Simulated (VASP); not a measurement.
Wanted: the native input for a VASP 6.6.1 run.

```yaml
Task: single point
Functional: PBE
Potentials_or_basis: VASP PAW PBE potentials, release 64 (Mg, O)
Cutoff: 600 eV
k_mesh: 10 × 10 × 10
Occupations: gaussian, width 0.01 eV
Spin: no spin polarisation
Dipole_correction: no
Further_INCAR_settings: ALGO = Normal; EDIFF = 1e-06; NBANDS = 11
```

The structure of MgO (Periclase) lies in POSCAR:

```
MgO
1.0
    0.0000000000      2.1021680256      2.1021680256
    2.1021680256      0.0000000000      2.1021680256
    2.1021680256      2.1021680256      0.0000000000
Mg O
1 1
Direct
    0.0000000000      0.0000000000      0.0000000000
    0.5000000000      0.5000000000      0.5000000000
```

The input as run:

INCAR

```
SYSTEM = MgO
PREC     = Accurate       ! precision mode
ENCUT    = 600            ! plane-wave cutoff, eV
EDIFF    = 1E-6           ! SCF threshold, eV
ISMEAR   = 0              ! smearing method
SIGMA    = 0.01           ! smearing width, eV
LREAL    = .False.        ! projectors in reciprocal space
LASPH    = .True.         ! aspherical terms in the spheres
NELM     = 120            ! most SCF steps
ALGO     = Normal         ! electronic algorithm
ISIF     = 2              ! what is computed and relaxed
LWAVE    = .False.        ! write WAVECAR
LCHARG   = .True.         ! write CHGCAR
GGA      = PE             ! functional
LELF     = .True.         ! ELF
LVHAR    = .True.       
NBANDS   = 11             ! bands
GGA_COMPAT= .False.
```

KPOINTS

```
regular mesh
0
Gamma
  10 10 10
  0 0 0
```

Potentials or basis: VASP PAW PBE potentials, release 64 (Mg, O).

Run with:

```sh
$ cat potpaw_PBE.64/Mg/POTCAR potpaw_PBE.64/O/POTCAR > POTCAR
$ mpirun -np 1 vasp_std > vasp.out
```

It gave:

| Item | Value |
| --- | --- |
| Pressure | 4.6 GPa |
| Band gap on the k mesh | 4.78 eV, direct |

Run time: 25 s on 1 thread of Intel Xeon 8259CL, with other jobs on the host, peak memory 0.14 GiB.
